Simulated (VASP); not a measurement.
A run of VASP 6.6.1:

The input POSCAR:

```
SnO
1.0
    3.8205591358     -0.0000144305      0.0000000000
    0.0000145020      3.8205591358      0.0000000000
    0.0000000000      0.0000000000     30.6349243850
Sn O
2 2
Direct
    0.7499972365      0.2500027635      0.4614157227
    0.2499972364      0.7500027635      0.5385842773
    0.2499972364      0.2500027636      0.5000000000
    0.7499972365      0.7500027636      0.5000000000
```

File INCAR.step1:

```
SYSTEM = SnO
  ALGO = Normal
  DIPOL = 0.5 0.5 0.500
  EDIFF = 1E-6
  ENCUT = 520
  GGA = PE
  IDIPOL = 3
  ISIF = 2
  ISMEAR = 0
  IVDW = 12
  LASPH = .TRUE.
  LCHARG = .TRUE.
  LDIPOL = .TRUE.
  LREAL = .FALSE.
  LWAVE = .FALSE.
  NBANDS = 28
  NELM = 100
  PREC = Accurate
  SIGMA = 0.02
```

Contents of KPOINTS.step1:

```
k-points
0
G
  6 6 1
  0 0 0
```

Contents of INCAR.step2:

```
SYSTEM = SnO
  ALGO = Normal
  DIPOL = 0.5 0.5 0.500
  EDIFF = 1E-6
  ENCUT = 520
  GGA = PE
  ICHARG = 11
  IDIPOL = 3
  ISIF = 2
  ISMEAR = -5
  IVDW = 12
  LASPH = .TRUE.
  LCHARG = .FALSE.
  LDIPOL = .TRUE.
  LORBIT = 11
  LREAL = .FALSE.
  LWAVE = .FALSE.
  NBANDS = 28
  NEDOS = 2001
  NELM = 100
  PREC = Accurate
  SIGMA = 0.02
```

KPOINTS.step2

```
k-points
0
G
  9 9 1
  0 0 0
```

Potentials or basis: VASP PAW PBE potentials, release 64 (Sn_d, O).

The run is started by

```bash
$ cat potpaw_PBE.64/Sn_d/POTCAR potpaw_PBE.64/O/POTCAR > POTCAR
$ cp INCAR.step1 INCAR
$ cp KPOINTS.step1 KPOINTS
$ mpirun -np 1 vasp_std > vasp.out
$ cp INCAR.step2 INCAR
$ cp KPOINTS.step2 KPOINTS
$ mpirun -np 1 vasp_std > vasp.out
```

Hardware: 1 thread of Intel(R) Xeon(R) Platinum 8259CL CPU @ 2.50GHz (Skylake/Cascade Lake) (shared host).

Question: How long does it take, and how much memory?

Answer: Run time: 5.1 min on 1 thread of Intel(R) Xeon(R) Platinum 8259CL CPU @ 2.50GHz (Skylake/Cascade Lake), with other jobs on the host, peak memory 0.49 GiB. Counts: k points 15.
